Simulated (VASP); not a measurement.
# Al2O3 (R-3c) in VASP: a series of runs, part 2 of 2

VASP 6.6.1.

### Step 3. Single point, PBE

Input file INCAR:

```
SYSTEM = Al2O3
PREC     = Accurate       ! precision mode
ENCUT    = 520            ! plane-wave cutoff, eV
EDIFF    = 1E-6           ! SCF threshold, eV
ISMEAR   = 0              ! smearing method
SIGMA    = 0.01           ! smearing width, eV
LREAL    = Auto         
LASPH    = .True.         ! aspherical terms in the spheres
NELM     = 60             ! most SCF steps
ALGO     = Normal         ! electronic algorithm
ISIF     = 2              ! what is computed and relaxed
LWAVE    = .False.        ! write WAVECAR
LCHARG   = .False.        ! write CHGCAR
GGA      = PE             ! functional
NBANDS   = 180            ! bands
```

Input file KPOINTS:

```
Automatic mesh
0
Gamma
  2 2 2
  0.5 0.5 0.5
```

Input file POSCAR:

```
Al2O3
1.0
   -7.2130641120      4.1644645068      0.0000000000
   -2.4043547040     -6.9407741780      4.3744984142
    4.8087094080      5.5526193423      4.3744984143
Al O
24 36
Direct
    0.6760726761      0.3615513616      0.6948846949
    0.1760726761      0.5282180283      0.5282180283
    0.1760726761      0.1948846949      0.8615513616
    0.6760726761      0.0282180283      0.0282180283
    0.1760726761      0.8615513616      0.1948846949
    0.6760726761      0.6948846949      0.3615513616
    0.5739273239      0.0551153051      0.3884486384
    0.0739273239      0.2217819717      0.2217819717
    0.0739273239      0.8884486384      0.5551153051
    0.5739273239      0.7217819717      0.7217819717
    0.0739273239      0.5551153051      0.8884486384
    0.5739273239      0.3884486384      0.0551153051
    0.8239273239      0.8051153051      0.1384486384
    0.3239273239      0.9717819717      0.9717819717
    0.3239273239      0.6384486384      0.3051153051
    0.8239273239      0.4717819717      0.4717819717
    0.3239273239      0.3051153051      0.6384486384
    0.8239273239      0.1384486384      0.8051153051
    0.9260726761      0.1115513616      0.4448846949
    0.4260726761      0.2782180283      0.2782180283
    0.4260726761      0.9448846949      0.6115513616
    0.9260726761      0.7782180283      0.7782180283
    0.4260726761      0.6115513616      0.9448846949
    0.9260726761      0.4448846949      0.1115513616
    0.9719142423      0.6573047474      0.0926952526
    0.4719142423      0.8239714141      0.9260285859
    0.4719142423      0.4906380808      0.2593619192
    0.9719142423      0.3239714141      0.4260285859
    0.4719142423      0.1573047474      0.5926952526
    0.9719142423      0.9906380808      0.7593619192
    0.7780857577      0.8239714141      0.9260285859
    0.2780857577      0.9906380808      0.7593619192
    0.2780857577      0.6573047474      0.0926952526
    0.7780857577      0.4906380808      0.2593619192
    0.2780857577      0.3239714141      0.4260285859
    0.7780857577      0.1573047474      0.5926952526
    0.6250000000      0.6437238385      0.1062761615
    0.1250000000      0.8103905052      0.9396094948
    0.1250000000      0.4770571718      0.2729428282
    0.6250000000      0.3103905052      0.4396094948
    0.1250000000      0.1437238385      0.6062761615
    0.6250000000      0.9770571718      0.7729428282
    0.5280857577      0.5093619192      0.7406380808
    0.0280857577      0.6760285859      0.5739714141
    0.0280857577      0.3426952526      0.9073047474
    0.5280857577      0.1760285859      0.0739714141
    0.0280857577      0.0093619192      0.2406380808
    0.5280857577      0.8426952526      0.4073047474
    0.7219142423      0.3426952526      0.9073047474
    0.2219142423      0.5093619192      0.7406380808
    0.2219142423      0.1760285859      0.0739714141
    0.7219142423      0.0093619192      0.2406380808
    0.2219142423      0.8426952526      0.4073047474
    0.7219142423      0.6760285859      0.5739714141
    0.8750000000      0.5229428282      0.7270571718
    0.3750000000      0.6896094948      0.5603905052
    0.3750000000      0.3562761615      0.8937238385
    0.8750000000      0.1896094948      0.0603905052
    0.3750000000      0.0229428282      0.2270571718
    0.8750000000      0.8562761615      0.3937238385
```

Potentials or basis: VASP PAW PBE potentials, release 64 (Al, O).

The run is started by

```
$ cat potpaw_PBE.64/Al/POTCAR potpaw_PBE.64/O/POTCAR > POTCAR
$ mpirun -np 1 vasp_std > vasp.out
```

OUTCAR:

```text
SYSTEM = Al2O3
   PREC = Accurate
   ENCUT = 520
   EDIFF = 1E-6
   ISMEAR = 0
   LREAL = Auto
   LASPH = .True.
   NELM = 60
   ISIF = 2
   GGA = PE

 ion  position               nearest neighbor table
   1  0.676  0.362  0.695-  55 1.87  49 1.87  43 1.87  36 1.99  29 1.99  40 1.99   7 2.68  16 2.82
                            17 2.82  18 2.82  10 3.25  11 3.25  12 3.25
   2  0.176  0.528  0.528-  56 1.87  44 1.87  50 1.87  28 1.99  39 1.99  35 1.99   8 2.68  15 2.82
                            17 2.82  16 2.82  10 3.25  11 3.25   9 3.25
   3  0.176  0.195  0.862-  57 1.87  51 1.87  45 1.87  32 1.99  30 1.99  41 1.99   9 2.68  14 2.82
                            17 2.82  18 2.82   8 3.25  12 3.25  11 3.25
[... 777 lines left out ...]
  external PRESSURE =      -1.3691706 kB  Pullay stress =       0.0000000 kB

 VOLUME and BASIS-vectors are now :
 -----------------------------------------------------------------------------
  energy-cutoff  :      520.00
  volume of cell :      525.61
      direct lattice vectors                 reciprocal lattice vectors
    -7.213064112  4.164464507  0.000000000    -0.103978003  0.060031728  0.038099606
    -2.404354704 -6.940774178  4.374498414    -0.034659334 -0.060031728  0.114298818
     4.808709408  5.552619342  4.374498414     0.034659334  0.060031728  0.114298818

 POSITION                                       TOTAL-FORCE (eV/Angst)
 -----------------------------------------------------------------------------------
     -2.40435      4.16446      4.62138        -0.001330      0.001315      0.006247
      0.00000     -0.00000      4.62138        -0.001330      0.001315      0.006247
      2.40435      4.16446      4.62138        -0.001330      0.001315      0.006247
     -4.80871      2.77631      0.24688        -0.001330      0.001315      0.006247
     -2.40435     -4.16446      4.62138        -0.001330      0.001315      0.006247
     -4.80871      0.00000      4.62138        -0.001330      0.001315      0.006247
[... 52 lines left out ...]
     -1.66821      2.66320      1.09362        -0.000792     -0.001371     -0.000000
     -6.47692     -0.11311      5.46812        -0.000792     -0.001371     -0.000000
 -----------------------------------------------------------------------------------
    total drift:                                0.000004      0.000002     -0.000003

  FREE ENERGIE OF THE ION-ELECTRON SYSTEM (eV)
  ---------------------------------------------------
  free  energy   TOTEN  =      -448.8949463971 eV

  energy  without entropy=     -448.8949463971  energy(sigma->0) =     -448.89494640
```

OSZICAR:

```text
N       E                     dE             d eps       ncg     rms          rms(c)
DAV:   1     0.161373076285E+04    0.16137E+04   -0.15366E+05  1088   0.153E+03
DAV:   2    -0.386738523023E+03   -0.20005E+04   -0.19555E+04  1292   0.330E+02
DAV:   3    -0.495406666270E+03   -0.10867E+03   -0.10819E+03  1280   0.823E+01
DAV:   4    -0.496716052598E+03   -0.13094E+01   -0.13051E+01  1280   0.982E+00
DAV:   5    -0.496738805176E+03   -0.22753E-01   -0.22729E-01  1256   0.124E+00    0.426E+01
DAV:   6    -0.448547591905E+03    0.48191E+02   -0.21543E+02  1232   0.331E+01    0.146E+01
DAV:   7    -0.448753785195E+03   -0.20619E+00   -0.41575E+00  1280   0.473E+00    0.799E+00
DAV:   8    -0.448843602340E+03   -0.89817E-01   -0.34506E-01  1248   0.209E+00    0.220E+00
DAV:   9    -0.448890877923E+03   -0.47276E-01   -0.10068E-01  1280   0.946E-01    0.655E-01
DAV:  10    -0.448895345270E+03   -0.44673E-02   -0.76811E-03  1272   0.233E-01    0.173E-01
DAV:  11    -0.448894949822E+03    0.39545E-03   -0.36771E-03  1264   0.145E-01    0.560E-02
DAV:  12    -0.448894944393E+03    0.54284E-05   -0.19194E-04  1248   0.361E-02    0.163E-02
DAV:  13    -0.448894946548E+03   -0.21550E-05   -0.77229E-06  1240   0.763E-03    0.336E-03
DAV:  14    -0.448894946397E+03    0.15126E-06   -0.11913E-06   768   0.301E-03
   1 F= -.44889495E+03 E0= -.44889495E+03  d E =-.311587E-20
```

Run time: 19 min. Hardware: 1 thread of Oxide Virtual Turin-like, shared host; peak memory 0.6 GiB.

What came out:

```
Free energy            : -448.8949 eV
Pressure               : -0.1 GPa
Largest force          : 0.007 eV/Å
Band gap on the k mesh : 6.65 eV
```

Forces on the atoms (eV/Å):
```
Al  -0.001  0.001  0.006
Al  -0.001  0.001  0.006
Al  -0.001  0.001  0.006
Al  -0.001  0.001  0.006
Al  -0.001  0.001  0.006
Al  -0.001  0.001  0.006
Al   0.002  0.000 -0.006
Al   0.002  0.000 -0.006
Al   0.002  0.000 -0.006
Al   0.002  0.000 -0.006
Al   0.002  0.000 -0.006
Al   0.002  0.000 -0.006
Al   0.001 -0.001 -0.006
Al   0.001 -0.001 -0.006
Al   0.001 -0.001 -0.006
Al   0.001 -0.001 -0.006
Al   0.001 -0.001 -0.006
Al   0.001 -0.001 -0.006
Al  -0.002  0.000  0.006
Al  -0.002  0.000  0.006
Al  -0.002  0.000  0.006
Al  -0.002  0.000  0.006
Al  -0.002  0.000  0.006
Al  -0.002  0.000  0.006
O   -0.002  0.000  0.001
O   -0.002  0.000  0.001
O   -0.002  0.000  0.001
O   -0.002  0.000  0.001
O   -0.002  0.000  0.001
O   -0.002  0.000  0.001
O    0.001 -0.002 -0.001
O    0.001 -0.002 -0.001
O    0.001 -0.002 -0.001
O    0.001 -0.002 -0.001
O    0.001 -0.002 -0.001
O    0.001 -0.002 -0.001
O    0.001  0.001  0.000
O    0.001  0.001  0.000
O    0.001  0.001  0.000
O    0.001  0.001  0.000
O    0.001  0.001  0.000
O    0.001  0.001  0.000
O    0.002  0.000 -0.001
O    0.002  0.000 -0.001
O    0.002  0.000 -0.001
O    0.002  0.000 -0.001
O    0.002  0.000 -0.001
O    0.002  0.000 -0.001
O   -0.001  0.002  0.001
O   -0.001  0.002  0.001
O   -0.001  0.002  0.001
O   -0.001  0.002  0.001
O   -0.001  0.002  0.001
O   -0.001  0.002  0.001
O   -0.001 -0.001  0.000
O   -0.001 -0.001  0.000
O   -0.001 -0.001  0.000
O   -0.001 -0.001  0.000
O   -0.001 -0.001  0.000
O   -0.001 -0.001  0.000
```

Levels at points of the mesh, in eV from the valence-band top:
```csv
k point,band 140,band 141,band 142,band 143,band 144,band 145,band 146,band 147,band 148,band 149
"(0.25, 0.25, 0.25)",-0.23,-0.20,-0.20,-0.18,-0.16,7.40,8.00,8.00,8.20,9.21
```

Caveat: a shifted mesh leaves out Γ, where band edges can lie.

### Step 4. Against experiment

Step 2. A measured gap of Al2O3 is 8.7 eV (optical; quoted in “Multi-petahertz electron interference in Cr:Al2O3 solid-state material”, 2018, pmc:5906618); the calculated 5.85 eV misses it by -2.85 eV. The value is that of PBE, without temperature or zero-point motion. Semilocal functionals fall short of measured gaps as a rule.

Step 3. Against the measured gap of Al2O3, 8.7 eV (optical; quoted in “Multi-petahertz electron interference in Cr:Al2O3 solid-state material”, 2018, pmc:5906618), the calculated 6.65 eV is off by -2.05 eV. The value is that of PBE on a finite k mesh, which can miss the band edges, without temperature or zero-point motion. Semilocal functionals fall short of measured gaps as a rule.
